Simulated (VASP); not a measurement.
Here is a VASP 6.6.1 calculation.

Contents of INCAR:

```
ALGO     = Fast           # electronic algorithm
EDIFF    = 1E-8           # SCF threshold, eV
ENCUT    = 600            # plane-wave cutoff, eV
GGA      = PE             # functional
IBRION   = 6              # ionic algorithm
ISIF     = 3              # what is computed and relaxed
ISMEAR   = -1             # smearing method
ISPIN    = 2              # spin polarisation
LASPH    = T              # aspherical terms in the spheres
LCHARG   = F              # write CHGCAR
LMAXMIX  = 4              # l up to which the mixer works
LORBIT   = 11             # projections on sites
LREAL    = F              # projectors in reciprocal space
LWAVE    = F              # write WAVECAR
MAGMOM   = 1              # initial moments
NBANDS   = 15             # bands
NELM     = 150            # most SCF steps
NFREE    = 2            
NSW      = 1              # ionic steps
POTIM    = 0.015          # step
PREC     = Accurate       # precision mode
SIGMA    = 0.05           # smearing width, eV
```

The input KPOINTS:

```
k-points
0
Gamma
  10 10 10
```

The input POSCAR:

```
Ni
1.0
    0.0000000000      1.7375729330      1.7375729330
    1.7375729330      0.0000000000      1.7375729330
    1.7375729330      1.7375729330      0.0000000000
Ni
1
Direct
    0.0000000000      0.0000000000      0.0000000000
```

Potentials or basis: VASP PAW PBE potentials, release 64 (Ni).

The run is started by

```bash
$ cat potpaw_PBE.64/Ni/POTCAR > POTCAR
$ mpirun -np 1 vasp_std > vasp.out
```

What does it give for the elastic constants C11, C12, C44?

315, 197, 152 GPa.

What does it give for the Voigt bulk modulus?

236 GPa.

Predict the site moments.

Ni +0.71 μB.

Estimate the net moment.

0.70 μB per cell.

Clamped-ion elastic tensor (GPa):
```
315 197 197   0   0   0
197 315 197   0   0   0
197 197 315   0   0   0
  0   0   0 152   0   0
  0   0   0   0 152   0
  0   0   0   0   0 152
```

On the elastic constants: the cell is under a pressure of 8.5 GPa, the mean of the first three numbers on the first "in kB" line of OUTCAR. With IBRION = 6, VASP's tables follow a convention in which the nine constants of the upper-left block (C11, C12, …, C33) lack the cell's pressure, while stability, moduli and sound speeds follow from the slopes of stress against strain, which include it. So 8.5 GPa was added to those nine, and the others, such as C44, are unchanged. That makes C11 315 GPa in place of 307, and the Voigt bulk modulus 236 GPa in place of 228.

Caveat: the cell is under stress, which shifts elastic constants.

Time and hardware: the PBE elastic-constant run behind this took 19 min (wall time) on one MPI rank of Intel Xeon 8259CL. The host was shared, so the time is rough.
